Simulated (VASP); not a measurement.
# CdF2 in VASP: further runs, part 2 of 2

VASP 6.6.1. Earlier steps stand in the parts before.

## 4. Single point, PBE

This run uses another cell than the first one.

Input file INCAR:

```
ALGO = Normal
DIPOL = 0.5 0.5 0.319
EDIFF = 1E-6
ENCUT = 520
GGA = PE
IDIPOL = 3
ISIF = 2
ISMEAR = -1
LASPH = T
LCHARG = F
LDIPOL = T
LREAL = F
LWAVE = F
NBANDS = 20
NELM = 80
PREC = Accurate
SIGMA = 0.02
```

Input file KPOINTS:

```
k-points
0
Gamma
  12 12 1
```

Input file POSCAR:

```
CdF2
1.0
    3.5041806300      0.0000000000      0.0000000000
   -1.7520903150      3.0347094450      0.0000000000
    0.0000000000      0.0000000000     28.2548392816
Cd F
1 2
Direct
    0.0000000000      0.0000000000      0.3185295061
    0.3333333333      0.6666666667      0.3531646057
    0.6666666667      0.3333333333      0.2838944065
```

Potentials or basis: VASP PAW PBE potentials, release 64 (Cd, F).

Launch:

```console
> cat potpaw_PBE.64/Cd/POTCAR potpaw_PBE.64/F/POTCAR > POTCAR
> mpirun -np 1 vasp_std > vasp.out
```

OUTCAR:

```text
EDIFF = 1E-6
   ENCUT = 520
   GGA = PE
   ISIF = 2
   ISMEAR = -1
   LASPH = T
   LREAL = F
   NELM = 80
   PREC = Accurate

 ion  position               nearest neighbor table
   1  0.000  0.000  0.319-   2 2.25   3 2.25   2 2.25   3 2.25   3 2.25   2 2.25
   2  0.333  0.667  0.353-   1 2.25   1 2.25   1 2.25
   3  0.667  0.333  0.284-   1 2.25   1 2.25   1 2.25

  LATTYP: Found a hexagonal cell.
 ALAT       =     3.5041806300
 C/A-ratio  =     8.0631800312

  Lattice vectors:

 A1 = (   3.5041806300,   0.0000000000,   0.0000000000)
 A2 = (  -1.7520903150,   3.0347094450,   0.0000000000)
 A3 = (   0.0000000000,   0.0000000000,  28.2548392816)

Analysis of symmetry for initial positions (statically):
=====================================================================
 Subroutine PRICEL returns:
 Original cell was already a primitive cell.

 Routine SETGRP: Setting up the symmetry group for a
 hexagonal supercell.

 Subroutine GETGRP returns: Found 12 space group operations
 (whereof  6 operations were pure point group operations)
 out of a pool of 24 trial point group operations.

The static configuration has the point symmetry C_3v.
 The point group associated with its full space group is D_3d.

Analysis of symmetry for dynamics (positions and initial velocities):
=====================================================================
 Subroutine PRICEL returns:
 Original cell was already a primitive cell.

 Routine SETGRP: Setting up the symmetry group for a
 hexagonal supercell.

 Subroutine GETGRP returns: Found 12 space group operations
 (whereof  6 operations were pure point group operations)
 out of a pool of 24 trial point group operations.

The dynamic configuration has the point symmetry C_3v.
 The point group associated with its full space group is D_3d.

[... 115 lines left out ...]
  volume/ion in A,a.u.               =     100.16       675.88
  Fermi-wavevector in a.u.,A,eV,Ry     =   0.724103  1.368357  7.133881  0.524325
  Thomas-Fermi vector in A             =   1.814488
   LORBIT       =      0    0 simple, 1 ext, 2 COOP (PROOUT), +10 PAW based schemes
   GGA     = PE    functional components
   LHFCALC =     F    Hartree Fock is set to
   AEXX    =    0.0000 exact exchange contribution
   IVDW    =     0    specifies the selected vdW correction
   LEPSILON=     F    determine dielectric tensor
   LRPA    =     F    only Hartree local field effects (RPA)
 non-spin polarized calculation
  energy-cutoff  :      520.00
  volume of cell :      300.47
 maximum number of plane-waves:      8205
 NGX is ok and might be reduce to    28
   NGX = 13   NGY = 13   NGZ =105

 dipolmoment           0.000000      0.000000      0.000001 electrons x Angstroem

 number of electron      25.9999990 magnetization

 dipolmoment           0.000000      0.000000     -0.000005 electrons x Angstroem

 Free energy of the ion-electron system (eV)
  ---------------------------------------------------
  ext. energy  EPLUGINS =         0.00000000
  ---------------------------------------------------
  free energy    TOTEN  =       -10.64198241 eV

  energy without entropy =      -10.64198241  energy(sigma->0) =      -10.64198241

 E-fermi :  -7.2124     XC(G=0):  -1.7621

 val. band max:       -7.7075472172   @ k =   0.0000   0.0000   0.0000
 cond. band min:      -3.7978665133   @ k =   0.0000   0.0000   0.0000
 fundamental gap:      3.9096807038
 Fermi energy:        -7.2123939657

 k-point     1 :       0.0000    0.0000    0.0000
  band No.  band energies     occupation
      1     -28.1266      2.00000
      2     -27.6095      2.00000
      3     -13.2986      2.00000
      4     -13.2986      2.00000
      5     -12.8191      2.00000
      6     -12.1702      2.00000
[... 426 lines left out ...]
     19       5.5452      0.00000
     20       5.7454      0.00000

------------------------ aborting loop because EDIFF is reached ----------------------------------------

 vacuum level on the upper side and lower side of the slab       (xc-potential included)        -0.155        -0.155

  FORCE on cell =-STRESS in cart. coord.  units (eV):
  Direction    XX          YY          ZZ          XY          YZ          ZX
  --------------------------------------------------------------------------------------
  -------------------------------------------------------------------------------------
  Total        1.5627846      1.5627846      0.6372347     -0.0000000      0.0000000      0.0000000
  in kB        8.3332280      8.3332280      3.3979235     -0.0000000      0.0000000      0.0000000
  external PRESSURE =       6.6881265 kB  Pullay stress =       0.0000000 kB

 VOLUME and BASIS-vectors are now :
 -----------------------------------------------------------------------------
  energy-cutoff  :      520.00
  volume of cell :      300.47
      direct lattice vectors                 reciprocal lattice vectors
     3.504180630  0.000000000  0.000000000     0.285373417  0.164760419  0.000000000
    -1.752090315  3.034709445  0.000000000     0.000000000  0.329520838  0.000000000
     0.000000000  0.000000000 28.254839282     0.000000000  0.000000000  0.035392167

 POSITION                                       TOTAL-FORCE (eV/Angst)
 -----------------------------------------------------------------------------------
      0.00000      0.00000      9.00000        -0.000000      0.000000      0.000000
     -0.00000      2.02314      9.97861         0.000000     -0.000000      0.371359
      1.75209      1.01157      8.02139        -0.000000      0.000000     -0.371359
 -----------------------------------------------------------------------------------
    total drift:                                0.000000      0.000000     -0.000485

  FREE ENERGIE OF THE ION-ELECTRON SYSTEM (eV)
  ---------------------------------------------------
  free  energy   TOTEN  =       -10.6419824080 eV

  energy  without entropy=      -10.6419824080  energy(sigma->0) =      -10.64198241

 vacuum level on the upper side and lower side of the slab         0.794         0.794
```

OSZICAR:

```text
N       E                     dE             d eps       ncg     rms          rms(c)
DAV:   1     0.244520104127E+03    0.24452E+03   -0.98374E+03   816   0.952E+02
DAV:   2     0.173552478510E+02   -0.22716E+03   -0.21381E+03  1076   0.251E+02
DAV:   3    -0.120803916794E+02   -0.29436E+02   -0.29363E+02   904   0.104E+02
[... 11 lines left out ...]
DAV:  15    -0.106419500986E+02   -0.27855E-04   -0.28257E-06   784   0.990E-03    0.227E-03
DAV:  16    -0.106419761937E+02   -0.26095E-04   -0.51806E-06   844   0.123E-02    0.259E-03
DAV:  17    -0.106419798285E+02   -0.36348E-05   -0.50998E-07   760   0.743E-03    0.121E-03
DAV:  18    -0.106419819392E+02   -0.21107E-05   -0.29073E-07   692   0.328E-03    0.616E-04
DAV:  19    -0.106419824080E+02   -0.46884E-06   -0.48961E-08   736   0.155E-03
   1 F= -.10641982E+02 E0= -.10641982E+02  d E =-.901895E-12
```

Wall time 4 min (1 thread of Oxide Virtual Turin-like, shared host); peak memory 0.41 GiB.

Results:

```
Free energy            : -10.6420 eV
Largest force          : 0.371 eV/Å
Band gap on the k mesh : 3.91 eV
```

Forces in eV/Å, atoms in the order of the input:
```
Cd   0.000  0.000  0.000
F    0.000  0.000  0.371
F    0.000  0.000 -0.371
```

## 5. The runs side by side

| level | potentials or basis | cell | gap on the mesh (eV) | largest force (eV/Å) |
| --- | --- | --- | --- | --- |
| LDA | VASP PAW LDA potentials, release 64 (Cd, F) | a = 3.441, b = 3.441, c = 28.255 Å, angles 90.0, 90.0, 120.0°, 3 atoms, atomic positions A | 3.79 | 0.11 |
| PBEsol | VASP PAW PBE potentials, release 64 (Cd, F) | a = 3.491, b = 3.491, c = 28.255 Å, angles 90.0, 90.0, 120.0°, 3 atoms, atomic positions B | 3.84 | 0.08 |
| PBE | VASP PAW PBE potentials, release 64 (Cd, F) | a = 3.504, b = 3.504, c = 28.255 Å, angles 90.0, 90.0, 120.0°, 3 atoms, atomic positions C | 3.91 | 0.37 |

Alike in all rows: task single point; no spin polarisation; k mesh 12 × 12 × 1; cutoff (eV) 520; smearing fermi-dirac 0.02 eV.

Caveats: the PAW data sets were made with another functional, which shifts forces and pressure a little (at least some runs).

Absolute energies hang on the potentials; compare differences alone.
